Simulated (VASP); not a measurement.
Input of a VASP 6.6.1 run:

File INCAR:

```
SYSTEM = CdHgS2
  PREC = Accurate
  ENCUT = 520
  EDIFF = 1E-6
  ISMEAR = 0
  SIGMA = 0.2
  LREAL = .False.
  LASPH = .True.
  NELM = 60
  ALGO = Normal
  ISIF = 2
  LWAVE = .False.
  LCHARG = .False.
  GGA = PE
  NBANDS = 46
```

Contents of KPOINTS:

```
Automatic mesh
0
Gamma
  6 4 4
  0 0 0
```

POSCAR

```
CdHgS2
1.0
   -0.0091024701      4.2351554916     -0.0001864939
   -0.0110107071     -0.0008630876      5.9245354520
    8.4529629924     -0.0189435932     -0.0160760700
Cd Hg S
2 2 4
Direct
   -0.0012288794     -0.0013147802      0.4999454621
    0.0026322779      0.0007344089      0.9987222716
    0.5001978845      0.4976328714      0.2495591572
    0.4973022691      0.5010725447      0.7505039452
    0.0004276026      0.2457957243      0.2504161041
   -0.0014041351      0.2473895113      0.7498822376
    0.5029064514      0.7547536512      0.0010855727
    0.4991665290      0.7539360684      0.4998852497
```

Potentials or basis: VASP PAW PBE potentials, release 64 (Cd, Hg, S).

Run with:

```bash
$ cat potpaw_PBE.64/Cd/POTCAR potpaw_PBE.64/Hg/POTCAR potpaw_PBE.64/S/POTCAR > POTCAR
$ mpirun -np 1 vasp_std > vasp.out
```

(1) Predict the pressure.

(2) What does it give for the band gap on the k mesh?

Answers

(1) 0.1 GPa.

(2) 0.21 eV.

Caveat: spin-orbit coupling is left out, which moves the levels of the heavy elements.

Cost: the PBE single point behind this (8 atoms in its input) took 15 min of wall time on one MPI rank of Intel Xeon 8259CL. The host was shared, so the time is rough.
